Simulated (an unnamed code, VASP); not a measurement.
Two plane-wave programs on NaSr2Sn3

INCAR

```
SYSTEM = NaSr2Sn3
ALGO     = Fast           ! electronic algorithm
EDIFF    = 1E-6           ! SCF threshold, eV
EDIFFG   = -0.01          ! ionic threshold
ENCUT    = 600            ! plane-wave cutoff, eV
GGA      = PE             ! functional
IBRION   = 2              ! ionic algorithm
ISIF     = 3              ! what is computed and relaxed
ISMEAR   = 0              ! smearing method
LASPH    = .True.         ! aspherical terms in the spheres
LCHARG   = .False.        ! write CHGCAR
LREAL    = .False.        ! projectors in reciprocal space
LWAVE    = .False.        ! write WAVECAR
NELM     = 100            ! most SCF steps
NSW      = 100            ! ionic steps
PREC     = Accurate       ! precision mode
SIGMA    = 0.1            ! smearing width, eV
```

KPOINTS

```
k-points
0
Gamma
  6 6 6
  0 0 0
```

File POSCAR:

```
NaSr2Sn3
1.0
    3.2334059000      1.8668078000      5.0646617000
   -3.2334059000      1.8668078000      5.0646617000
    0.0000000000     -3.7336155000      5.0646617000
Na Sr Sn
1 2 3
Direct
    0.5000000000      0.5000000000      0.5000000000
    0.1265870000      0.1265870000      0.1265870000
    0.8734130000      0.8734130000      0.8734130000
    0.5000000000      0.5000000000      0.0000000000
    0.5000000000      0.0000000000      0.5000000000
    0.0000000000      0.5000000000      0.5000000000
```

Input for the unnamed code:

```yaml
crystal:
  lattice:
    - [3.2334059, 1.8668078, 5.0646617]
    - [-3.2334059, 1.8668078, 5.0646617]
    - [0.0, -3.7336155, 5.0646617]
  atoms:
    - { symbol: Na, position: [0.5, 0.5, 0.5] }
    - { symbol: Sr, position: [0.126587, 0.126587, 0.126587] }
    - { symbol: Sr, position: [0.873413, 0.873413, 0.873413] }
    - { symbol: Sn, position: [0.5, 0.5, 0.0] }
    - { symbol: Sn, position: [0.5, 0.0, 0.5] }
    - { symbol: Sn, position: [0.0, 0.5, 0.5] }
basis:
  ecutwfc: 420
kpoints:
  mp_grid: { grid: [6, 6, 6] }
hamiltonian:
  xc: pbe
scf:
  occupations: { method: gaussian, width: 0.1 }
output:
  forces: true
  stress: true
  eigenvalues: true
  write_density: true
  write_potential: true
  elf: true
  volumetric_format: npy
relax:
  adjacent_minimum: "off"
  f_tol: 0.01
  max_steps: 80
  cell: { stress_tol: 0.05 }
```

Change from the starting cell: relaxed end of: species swapped into the Zr2MnFe3 type (R-3m, No. 166).

Alike in both runs: task relaxation of cell and atoms; functional PBE; k mesh 6 × 6 × 6; occupations gaussian, width 0.1 eV; no spin polarisation.

|  | VASP | unnamed code |
| --- | --- | --- |
| version | VASP 6.6.1 | unnamed code |
| potentials or method | VASP PAW PBE potentials, release 64 (Na_pv, Sr_sv, Sn_d), cutoff 600 eV | scalar-relativistic, plane waves, PAW |
| valence electrons in the cell | 69 | 71 |

|  | VASP | unnamed code | unnamed code less VASP |
| --- | --- | --- | --- |
| gap on the k mesh at the Fermi level, each at its own relaxed structure (eV) | none | none | - |
| relaxed volume (Å³/atom) | 30.57 | 30.57 | 0.000 |
| relaxed length of the cell vector where the two differ most in proportion (Å) | 6.292 | 6.292 | 0.0000 |

A gap of «none» marks a metal or a gap that the smearing closes. VASP's potentials hold 69 valence electrons a cell and the unnamed code's 71, so a difference there can come from the potentials and not from the codes.

Noted on VASP's run: the relaxation stopped at its first step, so nothing moved.

Time and hardware:

|  | unnamed code | VASP |
| --- | --- | --- |
| wall time | 6.6 s | not given |
| run on | 4 threads | 1 core |
| processor | Intel Xeon Platinum 8488C (Sapphire Rapids) | Intel Xeon 6975P-C (Granite Rapids) |
| launch command | `dft run input.yaml --threads 4 --pin off --max-ram 8192MiB --backend cpu --events-out ev --progress --plain --runs-dir out` | `mpirun -np 1 vasp_std > vasp.out` |

Each run was timed once on a shared host, so it is rough. The unnamed code's time covers its whole relaxation, of 2 steps. The unnamed code was a development build.
